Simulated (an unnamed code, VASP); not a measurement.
**AlN in VASP and in the unnamed code**

The input INCAR:

```
SYSTEM = AlN
  PREC = Accurate
  ENCUT = 520
  EDIFF = 1E-6
  ISMEAR = 0
  SIGMA = 0.05
  LREAL = .FALSE.
  LASPH = .TRUE.
  NELM = 120
  ALGO = Normal
  ISIF = 2
  LWAVE = .FALSE.
  LCHARG = .FALSE.
  LDIPOL = .TRUE.
  IDIPOL = 3
  DIPOL = 0.5 0.5 0.391
  GGA = PE
  IVDW = 12
  NBANDS = 16
  GGA_COMPAT = .FALSE.
  NELMDL = -8
```

KPOINTS

```
Automatic mesh
0
G
  9 9 1
  0 0 0
```

Contents of POSCAR:

```
AlN
1.0
    3.1210849907      0.0000000000      0.0000000000
   -1.5605424954      2.7029388893      0.0000000000
    0.0000000000      0.0000000000     17.5000000000
Al N
2 2
Direct
    0.3333333333      0.6666666667      0.2571428571
    1.1111111111     -0.1111111111      0.5257142857
    0.6666666667      0.3333333333      0.2571428571
    0.7777777778      0.2222222222      0.5257142857
```

Input for the unnamed code:

```yaml
crystal:
  lattice:
    - [3.1210849907, 0.0, 0.0]
    - [-1.5605424954, 2.7029388893, 0.0]
    - [0.0, 0.0, 17.5]
  atoms:
    - { symbol: Al, position: [0.3333333333, 0.6666666667, 0.2571428571] }
    - { symbol: "N", position: [0.6666666667, 0.3333333333, 0.2571428571] }
    - { symbol: Al, position: [1.1111111111, -0.1111111111, 0.5257142857] }
    - { symbol: "N", position: [0.7777777778, 0.2222222222, 0.5257142857] }
basis:
  ecutwfc: 420
kpoints:
  mp_grid: { grid: [9, 9, 1] }
hamiltonian:
  xc: pbe
  pseudopotentials: { kind: paw, paw: { folder: soft_1 } }
  dispersion: d3bj
scf:
  occupations: { method: gaussian, width: 0.05 }
output:
  forces: true
  eigenvalues: true
efield:
  axis: 3
  dipole_correction: true
  ramp_width: 0.04
```

Alike in both runs: task single point; functional PBE; dispersion D3(BJ); k mesh 9 × 9 × 1; occupations gaussian, width 0.05 eV; no spin polarisation.

|  | VASP | unnamed code |
| --- | --- | --- |
| version | VASP 6.6.1 | unnamed code |
| potentials or method | VASP PAW PBE potentials, release 64 (Al, N), cutoff 520 eV | scalar-relativistic, plane waves, PAW |
| valence electrons in the cell | 16 | 16 |

```tsv
	VASP	unnamed code	unnamed code less VASP
gap on the k mesh at the Fermi level (eV)	2.52	2.52	-0.001
least direct gap on the mesh (eV)	3.27	3.27	-0.003
rms of the force components (eV/Å)	0.022	0.022	+0.0001
```

Time and hardware:

|  | VASP | unnamed code |
| --- | --- | --- |
| wall time | not given | 6.5 s |
| run on | 1 core | 1 thread |
| processor | Intel Xeon 6975P-C (Granite Rapids) | Intel Xeon Platinum 8259CL (Skylake/Cascade Lake) |
| launch command | `mpirun -np 1 vasp_std > vasp.out` | `dft run input.yaml --threads 1 --pin off --max-ram 3072MiB --backend cpu --events-out ev --progress --plain --runs-dir out` |

Each run was timed once on a shared host, so it is rough. A time includes anything else that the run computed. The unnamed code was a development build. These times show the scale of the cost.
